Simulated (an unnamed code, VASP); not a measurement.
# ZnF2: VASP beside the unnamed code

```
Zn F
1.0
     0.00000    2.38959    2.38959
     2.38959    0.00000    2.38959
     2.38959    2.38959    0.00000
Zn F
1 2
Direct
  0.00000 0.00000 0.00000
  0.25000 0.25000 0.25000
  0.75000 0.75000 0.75000
```

Alike in both runs: task single point; functional PBE; k mesh 8 × 8 × 8; no spin polarisation.

|  | VASP | unnamed code |
| --- | --- | --- |
| version | VASP 6.6.1 | unnamed code |
| potentials or method | VASP PAW PBE potentials, release 64 (Zn, F), cutoff 600 eV | scalar-relativistic, plane waves, PAW |
| occupations | gaussian, width 0.01 eV | fixed |
| valence electrons in the cell | 26 | 26 |

```tsv
	VASP	unnamed code	unnamed code less VASP
gap on the k mesh at the Fermi level (eV)	4.14	4.20	+0.064
least direct gap on the mesh (eV)	4.66	4.76	+0.101
```

Cost of the runs:

- unnamed code: 1.5 s of wall time on 1 thread of an Intel Xeon at 2.3 GHz, started by `dft run input.yaml --threads 1 --pin off --max-ram 2867MiB --backend cpu --events-out ev --progress --plain --runs-dir out`.

Each time is that of a single run on a shared host, so it is rough. A run may also have computed things that aren't shown. The unnamed code was a development build.
